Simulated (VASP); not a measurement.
Runs of VASP 6.6.1 on Mo. The structure is that of space group P6/mmm (No. 191), or close to it. The cells are those of the table. This isn't the form of Mo at room conditions, which is bcc.

```csv
cell,k mesh,gap on the mesh (eV),pressure (GPa)
"a = 4.621, b = 4.621, c = 2.537 Å, angles 90.0, 90.0, 120.0°, 3 atoms",9 × 9 × 14,none,10.9
"a = 4.864, b = 4.864, c = 2.671 Å, angles 90.0, 90.0, 120.0°, 3 atoms",9 × 9 × 14,none,-20.1
"a = 4.746, b = 4.746, c = 2.605 Å, angles 90.0, 90.0, 120.0°, 3 atoms",9 × 9 × 14,none,-7.9
"a = 4.489, b = 4.489, c = 2.464 Å, angles 90.0, 90.0, 120.0°, 3 atoms",9 × 9 × 14,none,(b)
"a = 4.556, b = 4.556, c = 2.501 Å, angles 90.0, 90.0, 120.0°, 3 atoms",9 × 9 × 14,none,23.6
"a = 4.684, b = 4.684, c = 2.572 Å, angles 90.0, 90.0, 120.0°, 3 atoms",9 × 9 × 14,none,0.5
"a = 4.684, b = 4.684, c = 2.572 Å, angles 90.0, 90.0, 120.0°, 3 atoms",8 × 8 × 11,none,0.5
"a = 4.806, b = 4.806, c = 2.638 Å, angles 90.0, 90.0, 120.0°, 3 atoms",9 × 9 × 14,none,(a)
```

Alike in all rows: task single point; level revPBE; potentials or basis VASP PAW PBE potentials, release 64 (Mo_sv); no spin polarisation; cutoff (eV) 520; smearing fermi-dirac 0.1 eV.

Q: Estimate the missing entries.

A: (a) -14.6; (b) 39.2.

Caveats: the PAW data sets were made with another functional, which shifts forces and pressure a little; the cell stands under pressure (at least some runs); the cell stands under tension (at least some runs).

A k mesh can miss the band edges, and the runs leave out spin-orbit coupling on Mo.

A gap of «none» marks levels without a gap at the run's occupations.

Run times: 8 timed runs behind this (revPBE single point; inputs of 3 atoms) took 78 s to 2.6 min of wall time each (median 2.2 min), on one MPI rank of Intel Xeon Platinum 8259CL (Skylake/Cascade Lake). Launch command: `mpirun -np 1 vasp_std > vasp.out`. The hosts were shared, so the times are rough.
